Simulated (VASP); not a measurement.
# BaZrO3 (Pm-3m) in VASP: single point with PBE

Aim: the single point of BaZrO3 with PBE.

Everything below comes from runs of VASP 6.6.1. Logs are shortened: lines on timing, memory, paths and dates and some standing lists are left out, and cuts for length are marked.

### Step 1. The cell of the first run

It takes space group Pm-3m (No. 221, cubic). The conventional cell has a = 4.182 Å, b = 4.182 Å, c = 4.182 Å, α = 90.00°, β = 90.00°, γ = 90.00°. Within 3.9 Å of Ba (site symmetry m-3m) lie 12 O at 2.96 Å and 8 Zr at 3.62 Å. Within 2.8 Å of Zr (site symmetry m-3m) lie 6 O at 2.09 Å. Within 2.8 Å of O (site symmetry 4/mmm) lie 2 Zr at 2.09 Å.

### Step 2. Single point, PBE, non-collinear spin, zero start, spin-orbit coupling

INCAR reads:

```
SYSTEM = BaZrO3
PREC = Accurate ; ENCUT = 1340
EDIFF = 1E-6 ; ISMEAR = 0
SIGMA = 0.05 ; LREAL = .FALSE.
LASPH = .TRUE. ; NELM = 200
ALGO = Normal ; ISIF = 2
LWAVE = .FALSE. ; LCHARG = .TRUE.
LNONCOLLINEAR = .TRUE. ; MAGMOM = 0 0 0 0 0 0 0 0 0 0 0 0 0 0 0
LORBIT = 11 ; LSORBIT = .TRUE.
GGA_COMPAT = .FALSE. ; LORBMOM = .TRUE.
LMAXMIX = 4 ; GGA = PE
LVHAR = .TRUE. ; NBANDS = 55
```

KPOINTS reads:

```
Automatic mesh
0
G
  4 4 4
  0 0 0
```

POSCAR reads:

```
BaZrO3
1.0
    4.1815040793      0.0000000000      0.0000000000
    0.0000000000      4.1815040793      0.0000000000
    0.0000000000      0.0000000000      4.1815040793
Ba Zr O
1 1 3
Direct
    0.0000000000      0.0000000000      0.0000000000
    0.5000000000      0.5000000000      0.5000000000
    0.0000000000      0.5000000000      0.5000000000
    0.5000000000      0.5000000000      0.0000000000
    0.5000000000      0.0000000000      0.5000000000
```

Potentials or basis: VASP PAW PBE potentials, release 64 (Ba_sv, Zr_sv, O_h).

On the command line:

```sh
$ cat potpaw_PBE.64/Ba_sv/POTCAR potpaw_PBE.64/Zr_sv/POTCAR potpaw_PBE.64/O_h/POTCAR > POTCAR
$ mpirun -np 1 vasp_ncl > vasp.out
```

OUTCAR:

```text
SYSTEM = BaZrO3
   PREC = Accurate
   ENCUT = 1340
   EDIFF = 1E-6
   ISMEAR = 0
   LREAL = .FALSE.
   LASPH = .TRUE.
   NELM = 200
   ISIF = 2
   LNONCOLLINEAR = .TRUE.
   LORBIT = 11
   LSORBIT = .TRUE.
   GGA = PE

 ion  position               nearest neighbor table
   1  0.000  0.000  0.000-   3 2.96   4 2.96   5 2.96   3 2.96   5 2.96   3 2.96   4 2.96   3 2.96
                             4 2.96   5 2.96   5 2.96   4 2.96   2 3.62   2 3.62   2 3.62   2 3.62
   2  0.500  0.500  0.500-   3 2.09   4 2.09   5 2.09   4 2.09   5 2.09   3 2.09   1 3.62   1 3.62
                             1 3.62   1 3.62   1 3.62   1 3.62   1 3.62   1 3.62
   3  0.000  0.500  0.500-   2 2.09   2 2.09   1 2.96   1 2.96   1 2.96   1 2.96
   4  0.500  0.500  0.000-   2 2.09   2 2.09   1 2.96   1 2.96   1 2.96   1 2.96
   5  0.500  0.000  0.500-   2 2.09   2 2.09   1 2.96   1 2.96   1 2.96   1 2.96

  LATTYP: Found a simple cubic cell.
 ALAT       =     4.1815040793

  Lattice vectors:

 A1 = (   4.1815040793,   0.0000000000,   0.0000000000)
 A2 = (   0.0000000000,   4.1815040793,   0.0000000000)
 A3 = (   0.0000000000,   0.0000000000,   4.1815040793)

Analysis of symmetry for initial positions (statically):
=====================================================================
 Subroutine PRICEL returns:
 Original cell was already a primitive cell.

 Routine SETGRP: Setting up the symmetry group for a
 simple cubic supercell.

 Subroutine GETGRP returns: Found 48 space group operations
 (whereof 48 operations were pure point group operations)
 out of a pool of 48 trial point group operations.

The static configuration has the point symmetry O_h .

Analysis of symmetry for dynamics (positions and initial velocities):
=====================================================================
 Subroutine PRICEL returns:
 Original cell was already a primitive cell.

 Routine SETGRP: Setting up the symmetry group for a
 simple cubic supercell.

 Subroutine GETGRP returns: Found 48 space group operations
 (whereof 48 operations were pure point group operations)
 out of a pool of 48 trial point group operations.

The dynamic configuration has the point symmetry O_h .

Analysis of structural, dynamic, and magnetic symmetry:
=====================================================================
 Subroutine PRICEL returns:
 Original cell was already a primitive cell.

 Routine SETGRP: Setting up the symmetry group for a
 simple cubic supercell.

 Subroutine GETGRP returns: Found 48 space group operations
 (whereof 48 operations were pure point group operations)
 out of a pool of 48 trial point group operations.

The overall configuration has the point symmetry O_h .

 Subroutine INISYM returns: Found 48 space group operations
 (whereof 48 operations are pure point group operations),
 and found     1 'primitive' translations

----------------------------------------------------------------------------------------

                                     Primitive cell

  volume of cell :      73.1135

  direct lattice vectors                    reciprocal lattice vectors
     4.181504079  0.000000000  0.000000000     0.239148398  0.000000000  0.000000000
     0.000000000  4.181504079  0.000000000     0.000000000  0.239148398  0.000000000
     0.000000000  0.000000000  4.181504079     0.000000000  0.000000000  0.239148398

  length of vectors
     4.181504079  4.181504079  4.181504079     0.239148398  0.239148398  0.239148398

  position of ions in fractional coordinates (direct lattice)
     0.000000000  0.000000000  0.000000000
     0.500000000  0.500000000  0.500000000
     0.000000000  0.500000000  0.500000000
     0.500000000  0.500000000  0.000000000
     0.500000000  0.000000000  0.500000000

  ion indices of the primitive-cell ions
   primitive index   ion index
                 1           1
                 2           2
                 3           3
                 4           4
                 5           5

----------------------------------------------------------------------------------------

 KPOINTS: Automatic mesh

Automatic generation of k-mesh.
 Grid dimensions read from file:
 generate k-points for:    4    4    4

 Generating k-lattice:

  Cartesian coordinates                     Fractional coordinates (reciprocal lattice)
     0.059787099  0.000000000  0.000000000     0.250000000  0.000000000  0.000000000
     0.000000000  0.059787099  0.000000000     0.000000000  0.250000000  0.000000000
     0.000000000  0.000000000  0.059787099     0.000000000  0.000000000  0.250000000

  Length of vectors
     0.059787099  0.059787099  0.059787099

  Shift w.r.t. Gamma in fractional coordinates (k-lattice)
     0.000000000  0.000000000  0.000000000

[... 60 lines left out ...]
   GGA     = PE    functional components
   LHFCALC =     F    Hartree Fock is set to
   AEXX    =    0.0000 exact exchange contribution
   IVDW    =     0    specifies the selected vdW correction
   LEPSILON=     F    determine dielectric tensor
   LRPA    =     F    only Hartree local field effects (RPA)
 Gauss-broadening in eV      SIGMA  =   0.05
  energy-cutoff  :     1340.00
  volume of cell :       73.11
 maximum number of plane-waves:     16434
 NGX is ok and might be reduce to    50
   NGX = 25   NGY = 25   NGZ = 25

 number of electron      40.0000000 magnetization       0.0000000      0.0000000      0.0000000

 number of electron      40.0000000 magnetization      -0.0000000     -0.0000000     -0.0000000

 number of electron      40.0000000 magnetization       0.0000000     -0.0000000      0.0000000

 number of electron      40.0000000 magnetization      -0.0000000      0.0000000     -0.0000000

 Free energy of the ion-electron system (eV)
  ---------------------------------------------------
  ext. energy  EPLUGINS =         0.00000000
  ---------------------------------------------------
  free energy    TOTEN  =       -41.94168822 eV

  energy without entropy =      -41.94168822  energy(sigma->0) =      -41.94168822

 E-fermi :   4.4430     XC(G=0): -10.8112

 val. band max:        4.1596520316   @ k =   0.5000   0.5000   0.5000
 cond. band min:       7.3291898170   @ k =   0.0000   0.0000   0.0000
 fundamental gap:      3.1695377854
 Fermi energy:         4.4430358549

 k-point     1 :       0.0000    0.0000    0.0000
  band No.  band energies     occupation
      1     -42.8294      1.00000
      2     -42.8294      1.00000
      3     -22.1309      1.00000
      4     -22.1309      1.00000
      5     -21.1389      1.00000
      6     -21.1389      1.00000
[... 539 lines left out ...]
     51      11.2803      0.00000
     52      11.2803      0.00000
 [bands above 52 left out]

------------------------ aborting loop because EDIFF is reached ----------------------------------------

  FORCE on cell =-STRESS in cart. coord.  units (eV):
  Direction    XX          YY          ZZ          XY          YZ          ZX
  --------------------------------------------------------------------------------------
  -------------------------------------------------------------------------------------
  Total        2.8345068      2.8345068      2.8345068     -0.0000000     -0.0000000      0.0000000
  in kB       62.1141443     62.1141443     62.1141443     -0.0000000     -0.0000000      0.0000000
  external PRESSURE =      62.1141443 kB  Pullay stress =       0.0000000 kB

 VOLUME and BASIS-vectors are now :
 -----------------------------------------------------------------------------
  energy-cutoff  :     1340.00
  volume of cell :       73.11
      direct lattice vectors                 reciprocal lattice vectors
     4.181504079  0.000000000  0.000000000     0.239148398  0.000000000  0.000000000
     0.000000000  4.181504079  0.000000000     0.000000000  0.239148398  0.000000000
     0.000000000  0.000000000  4.181504079     0.000000000  0.000000000  0.239148398

 POSITION                                       TOTAL-FORCE (eV/Angst)
 -----------------------------------------------------------------------------------
      0.00000      0.00000      0.00000         0.000000      0.000000      0.000000
      2.09075      2.09075      2.09075         0.000000      0.000000      0.000000
      0.00000      2.09075      2.09075         0.000000      0.000000      0.000000
      2.09075      2.09075      0.00000         0.000000      0.000000      0.000000
      2.09075      0.00000      2.09075         0.000000      0.000000      0.000000
 -----------------------------------------------------------------------------------
    total drift:                                0.000000     -0.000000     -0.000000

  FREE ENERGIE OF THE ION-ELECTRON SYSTEM (eV)
  ---------------------------------------------------
  free  energy   TOTEN  =       -41.9416882243 eV

  energy  without entropy=      -41.9416882243  energy(sigma->0) =      -41.94168822

 orbital moment (x)

 # of ion     p       d       tot
 ----------------------------------------
  1         0.000  -0.000  -0.000
  2         0.000   0.000   0.000
  3         0.000   0.000   0.000
  4         0.000   0.000   0.000
  5         0.000   0.000   0.000
 ----------------------------------------
            0.000  -0.000  -0.000

 orbital moment (y)

 # of ion     p       d       tot
 ----------------------------------------
  1         0.000   0.000   0.000
  2         0.000   0.000   0.000
  3        -0.000   0.000  -0.000
  4        -0.000   0.000  -0.000
  5         0.000   0.000   0.000
 ----------------------------------------
           -0.000   0.000   0.000

 orbital moment (z)

 # of ion     p       d       tot
 ----------------------------------------
  1         0.000   0.000   0.000
  2         0.000   0.000   0.000
  3         0.000   0.000   0.000
  4         0.000   0.000   0.000
  5         0.000   0.000   0.000
 ----------------------------------------
            0.000   0.000   0.000

 Spin-Orbit-Coupling matrix elements

 Ion:    1  E_soc:     -0.3844605
 l=   1
     0.0000000    -0.0639332    -0.0639332
    -0.0639332     0.0000000    -0.0639332
    -0.0639332    -0.0639332     0.0000000
 l=   2
     0.0000000    -0.0000324     0.0000000    -0.0000324    -0.0001111
    -0.0000324     0.0000000    -0.0000833    -0.0000324    -0.0000278
     0.0000000    -0.0000833     0.0000000    -0.0000833     0.0000000
    -0.0000324    -0.0000324    -0.0000833     0.0000000    -0.0000278
    -0.0001111    -0.0000278     0.0000000    -0.0000278     0.0000000
 l=   3
     0.0000000     0.0000000     0.0000000     0.0000000     0.0000000     0.0000000     0.0000000
     0.0000000     0.0000000     0.0000000     0.0000000     0.0000000     0.0000000     0.0000000
     0.0000000     0.0000000     0.0000000     0.0000000     0.0000000     0.0000000     0.0000000
     0.0000000     0.0000000     0.0000000     0.0000000     0.0000000     0.0000000     0.0000000
[... 69 lines left out ...]
 l=   2
     0.0000000     0.0000000     0.0000000     0.0000000     0.0000000
     0.0000000     0.0000000     0.0000000     0.0000000     0.0000000
     0.0000000     0.0000000     0.0000000     0.0000000     0.0000000
     0.0000000     0.0000000     0.0000000     0.0000000     0.0000000
     0.0000000     0.0000000     0.0000000     0.0000000     0.0000000
 l=   3
     0.0000000     0.0000000     0.0000000     0.0000000     0.0000000     0.0000000     0.0000000
     0.0000000     0.0000000     0.0000000     0.0000000     0.0000000     0.0000000     0.0000000
     0.0000000     0.0000000     0.0000000     0.0000000     0.0000000     0.0000000     0.0000000
     0.0000000     0.0000000     0.0000000     0.0000000     0.0000000     0.0000000     0.0000000
     0.0000000     0.0000000     0.0000000     0.0000000     0.0000000     0.0000000     0.0000000
     0.0000000     0.0000000     0.0000000     0.0000000     0.0000000     0.0000000     0.0000000
     0.0000000     0.0000000     0.0000000     0.0000000     0.0000000     0.0000000     0.0000000

 total charge

# of ion       s       p       d       tot
------------------------------------------
    1        2.002   5.634   0.275   7.911
    2        2.201   6.092   1.438   9.731
    3        1.039   2.338   0.000   3.377
    4        1.039   2.338   0.000   3.377
    5        1.039   2.338   0.000   3.377
--------------------------------------------------
tot          7.319  18.740   1.713  27.772

 magnetization (x)

# of ion       s       p       d       tot
------------------------------------------
    1        0.000   0.000   0.000   0.000
    2        0.000   0.000   0.000   0.000
    3        0.000   0.000   0.000   0.000
    4       -0.000   0.000   0.000   0.000
    5        0.000   0.000   0.000   0.000
--------------------------------------------------
tot          0.000   0.000   0.000   0.000

 magnetization (y)

# of ion       s       p       d       tot
------------------------------------------
    1        0.000   0.000   0.000   0.000
    2        0.000   0.000   0.000   0.000
    3       -0.000  -0.000   0.000  -0.000
    4       -0.000  -0.000   0.000  -0.000
    5        0.000  -0.000   0.000  -0.000
--------------------------------------------------
tot          0.000  -0.000   0.000  -0.000

 magnetization (z)

# of ion       s       p       d       tot
------------------------------------------
    1       -0.000   0.000   0.000  -0.000
    2       -0.000   0.000   0.000  -0.000
    3       -0.000   0.000   0.000  -0.000
    4        0.000   0.000   0.000   0.000
    5        0.000   0.000   0.000   0.000
--------------------------------------------------
tot         -0.000   0.000   0.000   0.000
```

It took 4.3 min on 1 thread of Intel Xeon 6975P-C (Granite Rapids), shared host; peak memory 0.93 GiB.

Results:

```yaml
Free_energy: -41.9417 eV
Pressure: 6.2 GPa
Net_moment: 0.00 μB per cell
Valence_electrons_inside_the_program's_atomic_spheres: Ba 7.91; Zr 9.73; O 3.38
```

Moments on the atoms (μB; x, y, z):
```
Ba  0.00 0.00 0.00
Zr  0.00 0.00 0.00
O   0.00 0.00 0.00
O   0.00 0.00 0.00
O   0.00 0.00 0.00
```

Caveat: the k points lie up to 0.38 Å⁻¹ apart.
